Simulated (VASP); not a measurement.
# TaMo2C3 (Pmm2) in VASP: single point with PBE

Aim: the single point of TaMo2C3 with PBE.

Everything below comes from runs of VASP 6.6.1. Logs are shortened: lines on timing, memory, paths and dates and some standing lists are left out, and cuts for length are marked.

## Step 1: The cell of the first run

It takes space group Pmm2 (No. 25, orthorhombic). Conventional cell: a = 2.939 Å, b = 2.985 Å, c = 7.648 Å, α = 90.00°, β = 90.00°, γ = 90.00°. Within 2.7 Å of Ta (site symmetry mm2) lie 3 C at 2.05 to 2.25 Å. Within 3.0 Å of Mo (site symmetry mm2) lie 8 C at 2.23 to 2.24 Å and 6 Mo at 2.84 to 2.99 Å and 2 Ta at 2.89 Å. Mo (site symmetry mm2) has 6 C at 2.20 Å and 6 Mo at 2.84 to 2.99 Å within 3.0 Å. C (site symmetry mm2) has 1 C at 1.58 Å within 2.1 Å. C (site symmetry mm2) has 1 C at 1.58 Å within 2.1 Å. Within 2.8 Å of C (site symmetry mm2) lie 1 Ta at 2.05 Å and 4 Mo at 2.20 Å and 2 C at 2.77 Å.

The cell was generated, and may not be a known phase.

## Step 2: Single point, PBE

Contents of INCAR:

```
  ALGO = Normal
  EDIFF = 1E-6
  ENCUT = 600
  GGA = PE
  GGA_COMPAT = F
  ISIF = 2
  ISMEAR = 0
  LASPH = T
  LCHARG = F
  LREAL = F
  LWAVE = F
  NBANDS = 34
  NELM = 120
  PREC = Accurate
  SIGMA = 0.2
```

Contents of KPOINTS:

```
k-points
0
Gamma
  5 4 3
```

Contents of POSCAR:

```
TaMo2C3
1.0
    2.9385845007      0.0000000000      0.0000000000
    0.0000000000      2.9851266617      0.0000000000
    0.0000000000      0.0000000000      7.6479824519
Ta Mo C
1 2 3
Direct
    0.5000000000      0.0000000000      0.3078632150
    0.0000000000      0.0000000000     -0.0176878538
    0.0000000000      0.5000000000      0.6658762104
    0.5000000000      0.5000000000      0.8806201252
    0.5000000000      0.5000000000      0.0873780191
    0.5000000000      0.0000000000      0.5759503141
```

Potentials or basis: VASP PAW PBE potentials, release 64 (Ta_pv, Mo_sv, C).

Started as:

```sh
> cat potpaw_PBE.64/Ta_pv/POTCAR potpaw_PBE.64/Mo_sv/POTCAR potpaw_PBE.64/C/POTCAR > POTCAR
> mpirun -np 1 vasp_std > vasp.out
```

OUTCAR:

```text
EDIFF = 1E-6
   ENCUT = 600
   GGA = PE
   ISIF = 2
   ISMEAR = 0
   LASPH = T
   LREAL = F
   NELM = 120
   PREC = Accurate

 ion  position               nearest neighbor table
   1  0.500  0.000  0.308-   6 2.05   5 2.25   5 2.25   2 2.89   2 2.89   3 3.45   3 3.45   3 3.45
                             3 3.45
   2  0.000  0.000  0.982-   4 2.23   4 2.23   4 2.23   4 2.23   5 2.24   5 2.24   5 2.24   5 2.24
                             3 2.84   3 2.84   1 2.89   1 2.89
   3  0.000  0.500  0.666-   4 2.20   4 2.20   6 2.20   6 2.20   6 2.20   6 2.20   2 2.84   2 2.84
                             1 3.45   1 3.45   1 3.45   1 3.45
   4  0.500  0.500  0.881-   5 1.58   3 2.20   3 2.20   2 2.23   2 2.23   2 2.23   2 2.23
   5  0.500  0.500  0.087-   4 1.58   2 2.24   2 2.24   2 2.24   2 2.24   1 2.25   1 2.25
   6  0.500  0.000  0.576-   1 2.05   3 2.20   3 2.20   3 2.20   3 2.20

  LATTYP: Found a simple orthorhombic cell.
 ALAT       =     2.9385845007
 B/A-ratio  =     1.0158382925
 C/A-ratio  =     2.6026076331

  Lattice vectors:

 A1 = (   2.9385845007,   0.0000000000,   0.0000000000)
 A2 = (   0.0000000000,   2.9851266617,   0.0000000000)
 A3 = (   0.0000000000,   0.0000000000,   7.6479824519)

Analysis of symmetry for initial positions (statically):
=====================================================================
 Subroutine PRICEL returns:
 Original cell was already a primitive cell.

 Routine SETGRP: Setting up the symmetry group for a
 simple orthorhombic supercell.

 Subroutine GETGRP returns: Found  4 space group operations
 (whereof  4 operations were pure point group operations)
 out of a pool of  8 trial point group operations.

The static configuration has the point symmetry C_2v.

Analysis of symmetry for dynamics (positions and initial velocities):
=====================================================================
 Subroutine PRICEL returns:
 Original cell was already a primitive cell.

 Routine SETGRP: Setting up the symmetry group for a
 simple orthorhombic supercell.

 Subroutine GETGRP returns: Found  4 space group operations
 (whereof  4 operations were pure point group operations)
 out of a pool of  8 trial point group operations.

The dynamic configuration has the point symmetry C_2v.

 Subroutine INISYM returns: Found  4 space group operations
 (whereof  4 operations are pure point group operations),
 and found     1 'primitive' translations

----------------------------------------------------------------------------------------
[... 98 lines left out ...]
   IBRION =     -1    ionic relax: 0-MD 1-quasi-New 2-CG
   NFREE  =      0    steps in history (QN), initial steepest desc. (CG)
   ISIF   =      2    stress and relaxation
   ISYM   =      2    0-nonsym 1-usesym 2-fastsym
   POTIM  = 0.5000    time-step for ionic-motion
   TEBEG  =    0.0;   TEEND  =   0.0 temperature during run
   PSTRESS=    0.0 pullay stress
   NELECT =      51.0000    total number of electrons
   NUPDOWN=      -1.0000    fix difference up-down
   EMIN   =  10.00;   EMAX   =-10.00  energy-range for DOS
   EFERMI =   0.00;   METHOD = LEGACY
   ISMEAR =     0;   SIGMA  =   0.20  broadening in eV -4-tet -1-fermi 0-gaus
   EFERMI_NEDOS =   21; number of points for ismear=-14 and -15
   IALGO  =     38    algorithm
   IMIX   =      4    mixing-type and parameters
     AMIX     =   0.40;   BMIX     =  1.00
     AMIX_MAG =   1.60;   BMIX_MAG =  1.00
  volume/ion in A,a.u.               =      11.18        75.46
  Fermi-wavevector in a.u.,A,eV,Ry     =   1.494109  2.823457 30.373125  2.232362
  Thomas-Fermi vector in A             =   2.606424
   LORBIT       =      0    0 simple, 1 ext, 2 COOP (PROOUT), +10 PAW based schemes
   GGA     = PE    functional components
   LHFCALC =     F    Hartree Fock is set to
   AEXX    =    0.0000 exact exchange contribution
   IVDW    =     0    specifies the selected vdW correction
   LEPSILON=     F    determine dielectric tensor
   LRPA    =     F    only Hartree local field effects (RPA)
 non-spin polarized calculation
 Gauss-broadening in eV      SIGMA  =   0.20
  energy-cutoff  :      600.00
  volume of cell :       67.09
 maximum number of plane-waves:      2266
 NGX is ok and might be reduce to    24
   NGX = 11   NGY = 11   NGZ = 31

 number of electron      51.0000001 magnetization

 Free energy of the ion-electron system (eV)
  ---------------------------------------------------
  ext. energy  EPLUGINS =         0.00000000
  ---------------------------------------------------
  free energy    TOTEN  =       -60.03601394 eV

  energy without entropy =      -60.00978863  energy(sigma->0) =      -60.02290128

 E-fermi :  10.2262     XC(G=0): -13.0797

 val. band max:       10.1585636109   @ k =   0.0000   0.0000   0.3333
 cond. band min:      10.2861998062   @ k =   0.2000   0.5000   0.3333
 fundamental gap:      0.1276361953
 Fermi energy:        10.2261870200

 k-point     1 :       0.0000    0.0000    0.0000
  band No.  band energies     occupation
      1     -51.5975      2.00000
      2     -51.5160      2.00000
      3     -25.8624      2.00000
      4     -25.6685      2.00000
      5     -25.5967      2.00000
      6     -25.4589      2.00000
[... 655 lines left out ...]
     33      14.6234      0.00000
     34      15.4045      0.00000

------------------------ aborting loop because EDIFF is reached ----------------------------------------

  FORCE on cell =-STRESS in cart. coord.  units (eV):
  Direction    XX          YY          ZZ          XY          YZ          ZX
  --------------------------------------------------------------------------------------
  -------------------------------------------------------------------------------------
  Total        0.1042948      0.1107336      0.3568180      0.0000000      0.0000000      0.0000000
  in kB        2.4907227      2.6444920      8.5213728      0.0000000      0.0000000      0.0000000
  external PRESSURE =       4.5521958 kB  Pullay stress =       0.0000000 kB

 VOLUME and BASIS-vectors are now :
 -----------------------------------------------------------------------------
  energy-cutoff  :      600.00
  volume of cell :       67.09
      direct lattice vectors                 reciprocal lattice vectors
     2.938584501  0.000000000  0.000000000     0.340299896  0.000000000  0.000000000
     0.000000000  2.985126662  0.000000000     0.000000000  0.334994160  0.000000000
     0.000000000  0.000000000  7.647982452     0.000000000  0.000000000  0.130753438

 POSITION                                       TOTAL-FORCE (eV/Angst)
 -----------------------------------------------------------------------------------
      1.46929      0.00000      2.35453         0.000000      0.000000     -0.002120
      0.00000      0.00000      7.51271         0.000000      0.000000     -0.002891
      0.00000      1.49256      5.09261         0.000000      0.000000     -0.027016
      1.46929      1.49256      6.73497         0.000000      0.000000     -0.039722
      1.46929      1.49256      0.66827         0.000000      0.000000      0.040084
      1.46929      0.00000      4.40486         0.000000      0.000000      0.031666
 -----------------------------------------------------------------------------------
    total drift:                                0.000000      0.000000     -0.000533

  FREE ENERGIE OF THE ION-ELECTRON SYSTEM (eV)
  ---------------------------------------------------
  free  energy   TOTEN  =       -60.0360139404 eV

  energy  without entropy=      -60.0097886262  energy(sigma->0) =      -60.02290128
```

stdout:

```text
POSCAR found type information on POSCAR TaMoC
 POSCAR found :  3 types and       6 ions
 scaLAPACK will be used
 LDA part: xc-table for (Slater+PW92), standard interpolation
 POSCAR, INCAR and KPOINTS ok, starting setup
 FFT: planning ... GRIDC
 FFT: planning ... GRID_SOFT
 FFT: planning ... GRID
 WAVECAR not read
 entering main loop
```

It took 58 s on 1 thread of Intel Xeon 8481C, shared host; peak memory 0.21 GiB.

What came out:

```yaml
Free_energy: -60.0360 eV
Pressure: 0.5 GPa
Largest_force: 0.040 eV/Å
Band_gap_on_the_k_mesh: zero (an odd number of electrons rules out a gap without spin polarisation)
```

Forces on the atoms (eV/Å):
```
Ta   0.000  0.000 -0.002
Mo   0.000  0.000 -0.003
Mo   0.000  0.000 -0.027
C    0.000  0.000 -0.040
C    0.000  0.000  0.040
C    0.000  0.000  0.032
```

Levels at points of the mesh, in eV from the Fermi level:
```
           k point  band 23  band 24  band 25  band 26  band 27  band 28  band 29  band 30
(0.00, 0.00, 0.00)    -2.82    -2.41    -1.67    -1.19    -0.07     0.88     1.68     2.75
(0.00, 0.50, 0.00)    -1.80    -1.23    -0.39    -0.22     0.58     1.37     1.67     2.59
```

Caveat: the k points lie up to 0.53 Å⁻¹ apart, too coarse for converged energies and pressures of a metal; spin-orbit coupling is left out, which moves the levels of the heavy elements; an odd number of electrons without spin polarisation forces a metal; a magnetic or distorted state may lie lower.

The gap in the log of VASP goes by the Fermi energy; the results here count the filled bands.